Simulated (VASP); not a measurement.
A run of VASP 6.6.1 is set up as follows.

File INCAR:

```
PREC = Accurate
ENCUT = 520
EDIFF = 1E-6
ISMEAR = -1
SIGMA = 0.03
LREAL = F
LASPH = T
NELM = 100
ALGO = Normal
ISIF = 2
LWAVE = F
LCHARG = T
GGA = PE
LELF = T
LVHAR = T
NBANDS = 14
```

KPOINTS

```
Automatic mesh
0
Gamma
  10 10 10
```

File POSCAR:

```
Na
1.0
    0.0000000000      3.8124575158      3.8124575158
    3.8124575158      0.0000000000      3.8124575158
    3.8124575158      3.8124575158      0.0000000000
Na
2
Direct
    0.0000000000      0.0000000000      0.0000000000
    0.2500000000      0.2500000000      0.2500000000
```

Potentials or basis: VASP PAW PBE potentials, release 64 (Na_pv).

Launch:

```sh
$ cat potpaw_PBE.64/Na_pv/POTCAR > POTCAR
$ mpirun -np 1 vasp_std > vasp.out
```

Question: What does it give for the pressure?

Answer: -0.1 GPa.

Question: What does it give for the band gap on the k mesh?

Answer: Zero (bands 7 and 8 overlap by 0.63 eV).

The PBE single point behind this (2 atoms in its input) took 52 s (wall time) on one MPI rank of Intel Xeon 8481C. The host was shared, so the time is rough.
